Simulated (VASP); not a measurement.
Runs of VASP 6.6.1 on BeTe. The structure is that of space group F-43m (No. 216), or close to it. The cells are those of the table. 

| task | cell | k mesh | smearing | gap on the mesh (eV) | pressure (GPa) |
| --- | --- | --- | --- | --- | --- |
| single point | a = 3.963 Å, angles 60.0°, 2 atoms | 10 × 10 × 10 | gaussian 0.01 eV | 1.82 | 0.2 |
| single point | a = 3.963 Å, angles 60.0°, 2 atoms | 10 × 10 × 10 | gaussian 0.02 eV | 1.82 | 0.2 |
| relaxation of cell and atoms | relaxed from a = 3.981 Å, angles 60.0°, 2 atoms | 10 × 10 × 10 | gaussian 0.02 eV | (a) | 0.0 |
| single point | a = 3.981 Å, angles 60.0°, 2 atoms | 6 × 6 × 6 | gaussian 0.1 eV | 1.85 | -0.5 |

Alike in all rows: level PBEsol; potentials or basis VASP PAW PBE potentials, release 64 (Be, Te); no spin polarisation; cutoff (eV) 600.

Question: Fill in the values left out.

Answer: (a) 1.83.

Caveats: the PAW data sets were made with another functional, which shifts forces and pressure a little; spin-orbit coupling is left out, which moves the levels of the heavy elements.

A k mesh can miss the band edges, and the runs leave out spin-orbit coupling on Te.

Wall-clock times with 2 atoms in the input: PBEsol single point (3 runs), 7.7 to 16 s each; PBEsol cell relaxation, 27 s. They ran on one MPI rank of Intel Xeon Platinum 8259CL (Skylake/Cascade Lake). Launch command: `mpirun -np 1 vasp_std > vasp.out`. This isn't a like-for-like benchmark. The hosts were shared with other jobs.
